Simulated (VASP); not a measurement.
# FeO (P1) in VASP: single point with PBE+U

Aim: the single point of FeO with PBE+U.

Everything below comes from runs of VASP 6.6.1. Logs are shortened: lines on timing, memory, paths and dates and some standing lists are left out, and cuts for length are marked.

## 1. The cell of the first run

The typed cell holds 2 atoms: a = 3.062 Å, b = 3.062 Å, c = 3.062 Å, α = 60.00°, β = 60.00°, γ = 60.00°.

## 2. Single point, PBE+U, collinear spin, zero start

Input file INCAR:

```
ALGO     = Normal         # electronic algorithm
EDIFF    = 1E-6           # SCF threshold, eV
ENCUT    = 600            # plane-wave cutoff, eV
GGA      = PE             # functional
GGA_COMPAT= F            
ISIF     = 2              # what is computed and relaxed
ISMEAR   = -1             # smearing method
ISPIN    = 2              # spin polarisation
LASPH    = T              # aspherical terms in the spheres
LCHARG   = F              # write CHGCAR
LDAU     = T              # DFT+U
LDAUJ    = 0 0          
LDAUL    = 2 -1           # shell
LDAUPRINT= 1            
LDAUTYPE = 2            
LDAUU    = 4 0            # U, eV
LMAXMIX  = 4              # l up to which the mixer works
LORBIT   = 11             # projections on sites
LREAL    = F              # projectors in reciprocal space
LWAVE    = F              # write WAVECAR
MAGMOM   = 0 0            # initial moments
NBANDS   = 18             # bands
NELM     = 200            # most SCF steps
PREC     = Accurate       # precision mode
SIGMA    = 0.1            # smearing width, eV
```

Input file KPOINTS:

```
k-points
0
Gamma
  4 4 4
```

Input file POSCAR:

```
FeO
1.0
    0.0000000000      2.1650000000      2.1650000000
    2.1650000000      0.0000000000      2.1650000000
    2.1650000000      2.1650000000      0.0000000000
Fe O
1 1
Direct
   -0.0082408200     -0.0146687200     -0.0069025800
    0.4951034700      0.5140019800      0.4942177000
```

Potentials or basis: VASP PAW PBE potentials, release 64 (Fe, O).

Started as:

```sh
> cat potpaw_PBE.64/Fe/POTCAR potpaw_PBE.64/O/POTCAR > POTCAR
> mpirun -np 1 vasp_std > vasp.out
```

OUTCAR:

```text
EDIFF = 1E-6
   ENCUT = 600
   GGA = PE
   ISIF = 2
   ISMEAR = -1
   ISPIN = 2
   LASPH = T
   LORBIT = 11
   LREAL = F
   NELM = 200
   PREC = Accurate

 ion  position               nearest neighbor table
   1  0.992  0.985  0.993-   2 2.10   2 2.10   2 2.16   2 2.18   2 2.23   2 2.24
   2  0.495  0.514  0.494-   1 2.10   1 2.10   1 2.16   1 2.18   1 2.23   1 2.24

  LATTYP: Found a face centered cubic cell.
 ALAT       =     4.3300000000

  Lattice vectors:

 A1 = (   0.0000000000,   2.1650000000,   2.1650000000)
 A2 = (   2.1650000000,   0.0000000000,   2.1650000000)
 A3 = (   2.1650000000,   2.1650000000,   0.0000000000)

Analysis of symmetry for initial positions (statically):
=====================================================================
 Subroutine PRICEL returns:
 Original cell was already a primitive cell.

 Routine SETGRP: Setting up the symmetry group for a
 face centered cubic supercell.

 Subroutine GETGRP returns: Found  1 space group operations
 (whereof  1 operations were pure point group operations)
 out of a pool of 48 trial point group operations.

The static configuration has the point symmetry C_1 .

Analysis of symmetry for dynamics (positions and initial velocities):
=====================================================================
 Subroutine PRICEL returns:
 Original cell was already a primitive cell.

 Routine SETGRP: Setting up the symmetry group for a
 face centered cubic supercell.

 Subroutine GETGRP returns: Found  1 space group operations
 (whereof  1 operations were pure point group operations)
 out of a pool of 48 trial point group operations.

The dynamic configuration has the point symmetry C_1 .

Analysis of structural, dynamic, and magnetic symmetry:
=====================================================================
 Subroutine PRICEL returns:
 Original cell was already a primitive cell.

[... 173 lines left out ...]
  o =  0.1332  v = -0.0006 -0.0007 -0.4329  0.0045 -0.9014  0.0000  0.0000  0.0000  0.0000  0.0000      0.0000  0.0000  0.0000  0.0000  0.0000  0.0000  0.0000  0.0000  0.0000  0.0000
  o =  0.1358  v =  0.0000  0.0000  0.0000  0.0000  0.0000  0.0004  0.0000 -0.9013  0.0003  0.4332      0.0000  0.0000  0.0000  0.0000  0.0000  0.0000  0.0000  0.0000  0.0000  0.0000
  o =  0.1358  v =  0.0013 -0.0009  0.9014 -0.0003 -0.4329  0.0000  0.0000  0.0000  0.0000  0.0000      0.0000  0.0000  0.0000  0.0000  0.0000  0.0000  0.0000  0.0000  0.0000  0.0000
  o =  0.9591  v =  0.0112  0.0086  0.0022  0.9999  0.0039  0.0000  0.0000  0.0000  0.0000  0.0000      0.0000  0.0000  0.0000  0.0000  0.0000  0.0000  0.0000  0.0000  0.0000  0.0000
  o =  0.9591  v =  0.0000  0.0000  0.0000  0.0000  0.0000  0.0090 -0.0003  0.0015  1.0000  0.0026      0.0000  0.0000  0.0000  0.0000  0.0000  0.0000  0.0000  0.0000  0.0000  0.0000
  o =  0.9593  v = -0.3359 -0.9418  0.0001  0.0119  0.0010  0.0000  0.0000  0.0000  0.0000  0.0000      0.0000  0.0000  0.0000  0.0000  0.0000  0.0000  0.0000  0.0000  0.0000  0.0000
  o =  0.9593  v =  0.0000  0.0000  0.0000  0.0000  0.0000 -0.3138 -0.9495 -0.0002  0.0025 -0.0000      0.0000  0.0000  0.0000  0.0000  0.0000  0.0000  0.0000  0.0000  0.0000  0.0000
  o =  0.9594  v =  0.0000  0.0000  0.0000  0.0000  0.0000  0.9495 -0.3138  0.0004 -0.0086 -0.0000      0.0000  0.0000  0.0000  0.0000  0.0000  0.0000  0.0000  0.0000  0.0000  0.0000
  o =  0.9594  v =  0.9418 -0.3360 -0.0015 -0.0077  0.0003  0.0000  0.0000  0.0000  0.0000  0.0000      0.0000  0.0000  0.0000  0.0000  0.0000  0.0000  0.0000  0.0000  0.0000  0.0000

 number of electron      13.9999996 magnetization      -0.0000007

 Free energy of the ion-electron system (eV)
  ---------------------------------------------------
  ext. energy  EPLUGINS =         0.00000000
  ---------------------------------------------------
  free energy    TOTEN  =       -11.61511062 eV

  energy without entropy =      -11.61510140  energy(sigma->0) =      -11.61510601

 E-fermi :   4.8519     XC(G=0): -12.0710

 val. band max:        3.6470263924   @ k =   0.5000   0.5000   0.5000
 cond. band min:       5.8409496421   @ k =   0.0000   0.0000   0.0000
 fundamental gap:      2.1939232497
 Fermi energy:         4.8519034440

 spin component 1

 k-point     1 :       0.0000    0.0000    0.0000
  band No.  band energies     occupation
      1     -14.6864      1.00000
      2       1.7557      1.00000
      3       1.7909      1.00000
      4       2.0465      1.00000
      5       2.2098      1.00000
      6       2.5508      1.00000
[... 1001 lines left out ...]
     17      32.5457      0.00000
     18      34.6271      0.00000

 [... further k-points ...]

------------------------ aborting loop because EDIFF is reached ----------------------------------------

  FORCE on cell =-STRESS in cart. coord.  units (eV):
  Direction    XX          YY          ZZ          XY          YZ          ZX
  --------------------------------------------------------------------------------------
  -------------------------------------------------------------------------------------
  Total       -2.4042181     -2.5901917     -2.3777253      0.0040335      0.0042243      0.0280679
  in kB     -189.7932435   -204.4743300   -187.7018559      0.3184115      0.3334723      2.2157287
  external PRESSURE =    -193.9898098 kB  Pullay stress =       0.0000000 kB

 VOLUME and BASIS-vectors are now :
 -----------------------------------------------------------------------------
  energy-cutoff  :      600.00
  volume of cell :       20.30
      direct lattice vectors                 reciprocal lattice vectors
     0.000000000  2.165000000  2.165000000    -0.230946882  0.230946882  0.230946882
     2.165000000  0.000000000  2.165000000     0.230946882 -0.230946882  0.230946882
     2.165000000  2.165000000  0.000000000     0.230946882  0.230946882 -0.230946882

 POSITION                                       TOTAL-FORCE (eV/Angst)
 -----------------------------------------------------------------------------------
      4.28330      4.29721      4.28040         0.182721      0.024755      0.199136
      2.18280      2.14188      2.18471        -0.182721     -0.024755     -0.199136
 -----------------------------------------------------------------------------------
    total drift:                               -0.000109      0.000457     -0.000246

  FREE ENERGIE OF THE ION-ELECTRON SYSTEM (eV)
  ---------------------------------------------------
  free  energy   TOTEN  =       -11.6151106226 eV

  energy  without entropy=      -11.6151014017  energy(sigma->0) =      -11.61510601

 total charge

# of ion       s       p       d       tot
------------------------------------------
    1        0.263   0.323   6.269   6.855
    2        1.536   3.433   0.000   4.970
--------------------------------------------------
tot          1.799   3.757   6.269  11.825

 magnetization (x)

# of ion       s       p       d       tot
------------------------------------------
    1        0.000  -0.000   0.000   0.000
    2       -0.000  -0.000   0.000  -0.000
--------------------------------------------------
tot         -0.000  -0.000   0.000   0.000
```

OSZICAR:

```text
N       E                     dE             d eps       ncg     rms          rms(c)
DAV:   1     0.822626388641E+02    0.82263E+02   -0.75007E+03  2760   0.104E+03
DAV:   2    -0.580750877067E+01   -0.88070E+02   -0.76290E+02  2694   0.221E+02
DAV:   3    -0.110666379772E+02   -0.52591E+01   -0.49905E+01  2938   0.563E+01
[... 10 lines left out ...]
DAV:  14    -0.116151439963E+02   -0.22317E-04   -0.92386E-05  3620   0.809E-02    0.122E-02
DAV:  15    -0.116151656741E+02   -0.21678E-04   -0.66044E-05  3722   0.550E-02    0.136E-02
DAV:  16    -0.116151238554E+02    0.41819E-04   -0.32434E-04  3704   0.122E-01    0.823E-03
DAV:  17    -0.116151081799E+02    0.15676E-04   -0.30498E-04  4132   0.118E-01    0.628E-03
DAV:  18    -0.116151098274E+02   -0.16475E-05   -0.94256E-06  3206   0.277E-02    0.285E-03
DAV:  19    -0.116151106226E+02   -0.79528E-06   -0.59445E-06  2460   0.159E-02
   1 F= -.11615111E+02 E0= -.11615106E+02  d E =-.922092E-05  mag=    -0.0000
```

Wall time 30 s (1 thread of Intel Xeon 8481C, shared host); peak memory 0.16 GiB.

Results:

- Free energy: -11.6151 eV
- Pressure: -19.4 GPa
- Largest force: 0.271 eV/Å
- Band gap on the k mesh: 2.19 eV (least direct gap 2.59 eV)
- Net moment: 0.00 μB per cell
- Valence electrons inside the program's atomic spheres: Fe 6.86; O 4.97

Forces on the atoms (eV/Å):
```
Fe   0.183  0.025  0.199
O   -0.183 -0.025 -0.199
```

Eigenvalues of the final occupation matrices:
```
    site  spin  trace               eigenvalues
site 1 d     1   3.15  0.13 0.14 0.96 0.96 0.96
site 1 d     2   3.15  0.13 0.14 0.96 0.96 0.96
```

Caveat: the k points lie up to 0.63 Å⁻¹ apart; no moment was typed at the start, so none could form. A k mesh can miss the band edges.
